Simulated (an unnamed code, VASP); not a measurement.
## Two plane-wave programs on BiTe4

```
Bi Te
1.0
    -3.06422    3.06422    4.68751
     3.06422   -3.06422    4.68751
     3.06422    3.06422   -4.68751
Bi Te
1 4
Direct
  0.00000 0.00000 0.00000
  0.33837 0.33837 0.00000
  0.66163 0.66163 0.00000
  0.50000 0.00000 0.50000
  0.00000 0.50000 0.50000
```

Change from the starting cell: species swapped into the PbF4 type (I4/mmm, No. 139).

Alike in both runs: functional PBE; k mesh 4 × 4 × 4; occupations gaussian, width 0.1 eV; no spin polarisation.

The unnamed code relaxed the structure, and its values are those at the end. VASP's run is a single point on that final structure, the one shown.

|  | VASP | unnamed code |
| --- | --- | --- |
| version | VASP 6.6.1 | unnamed code |
| potentials or method | VASP PAW PBE potentials, release 64 (Bi_d, Te) | scalar-relativistic, plane waves, PAW |
| plane-wave cutoff (eV) | 520 | 420 |
| valence electrons in the cell | 39 | 79 |

|  | VASP | unnamed code | unnamed code less VASP |
| --- | --- | --- | --- |
| gap on the k mesh at the Fermi level (eV) | none | none | - |
| pressure (GPa) | 0.1 | 0.1 | +0.04 |

A gap of «none» marks a metal or a gap that the smearing closes. The functional is the same, so the differences come from potentials, cutoffs and numerics. VASP's potentials hold 39 valence electrons a cell and the unnamed code's 79, so a difference there can come from the potentials and not from the codes.

The k mesh is coarse, so the values compare programs but aren't converged. Neither program's run includes spin-orbit coupling.

Time and hardware:

|  | unnamed code | VASP |
| --- | --- | --- |
| wall time | 142 s | not given |
| run on | 1 thread | 1 core |
| processor | Intel Xeon at 2.5 GHz (Skylake/Cascade Lake) | Intel Xeon 6975P-C (Granite Rapids) |
| launch command | `dft run input.yaml --threads 1 --pin off --max-ram 2560MiB --backend cpu --events-out ev --progress --plain --runs-dir out` | `mpirun -np 1 vasp_std > vasp.out` |

Each run was timed once on a host shared with other jobs, which can slow it. The unnamed code's time covers its whole relaxation, of 10 steps. The unnamed code was a development build. These times show the scale of the cost.
